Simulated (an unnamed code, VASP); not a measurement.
**ScHg in VASP and in the unnamed code**

```
CELL_PARAMETERS angstrom
3.50305 0.00000 0.00000
0.00000 3.50305 0.00000
0.00000 0.00000 3.50305
ATOMIC_POSITIONS crystal
Sc 0.50000 0.50000 0.50000
Hg 0.00000 0.00000 0.00000
```

Change from the starting cell: volume scaled by 1.02, crystal datasets.

Alike in both runs: task electric field gradients; functional PBEsol; k mesh 12 × 12 × 12; occupations fermi-dirac, width 0.08 eV; no spin polarisation.

|  | VASP | unnamed code |
| --- | --- | --- |
| version | VASP 6.6.1 | unnamed code |
| potentials or method | VASP PAW PBE potentials, release 64 (Sc_sv, Hg), cutoff 520 eV | all-electron PAW with datasets made for the crystal, scalar-relativistic |

VASP gave:

- pressure (GPa): -2.3

Question: What did the unnamed code give for the same quantities?

Answer: Pressure (GPa): -2.5.

VASP's potentials were made for PBE, not for PBEsol. The unnamed code ran all-electron here, and VASP with PAW potentials.

Neither program's run includes spin-orbit coupling.

How long it took:

|  | VASP | unnamed code |
| --- | --- | --- |
| wall time | not given | 12 s |
| run on | 1 core | 1 thread |
| processor | Intel Xeon 8259CL | Arm Neoverse V2 |
| launch command | `mpirun -np 1 vasp_std > vasp.out` | `dft run input.yaml --threads 1 --pin off --max-ram 3072MiB --backend cpu --events-out ev --progress --plain --runs-dir out` |

Each run was timed once on a host shared with other jobs, which can slow it. A time includes anything else that the run computed. The unnamed code was a development build.
